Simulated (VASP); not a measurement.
Crystal: Al.

```xyz
1
Lattice="0.0000 2.0100 2.0100 2.0100 0.0000 2.0100 2.0100 2.0100 0.0000" Properties=species:S:1:pos:R:3 pbc="T T T"
Al    0.0000    0.0000    0.0000
```

* Program: VASP 6.6.1
* Task: relaxation of cell and atoms
* Functional: LDA
* Potentials or basis: VASP PAW LDA potentials, release 64 (Al)
* Cutoff: 500 eV
* k mesh: 18 × 18 × 18
* Occupations: gaussian, width 0.1 eV
* Spin: no spin polarisation

At the start: pressure -2.1 GPa; volume 16.24 Å³/atom.

**Question.** Where does the relaxation end?

**Answer.** Over 3 steps the energy falls by 2.8 meV/atom and the volume is 15.82 Å³/atom (-2.6 %); space group Fm-3m (No. 225, to 0.1 Å) before and after.

The path:
| step | energy change (eV) | largest force (eV/Å) | pressure (GPa) | volume (Å³) |
| --- | --- | --- | --- | --- |
| 1 | 0.0000 | 0.0000 | -2.05 | 16.24 |
| 2 | -0.0027 | 0.0000 | 0.32 | 15.76 |
| 3 | -0.0028 | 0.0000 | 0.00 | 15.82 |

Final structure:
```
Al
1.0
     0.00000    1.99236    1.99236
     1.99236    0.00000    1.99236
     1.99236    1.99236    0.00000
Al
1
Direct
  0.00000 0.00000 0.00000
```

Run time: the LDA cell relaxation behind this took 18 s of wall time on one MPI rank of Intel Xeon 8481C. Command: `mpirun -np 1 vasp_std > vasp.out`. The host was shared with other jobs.
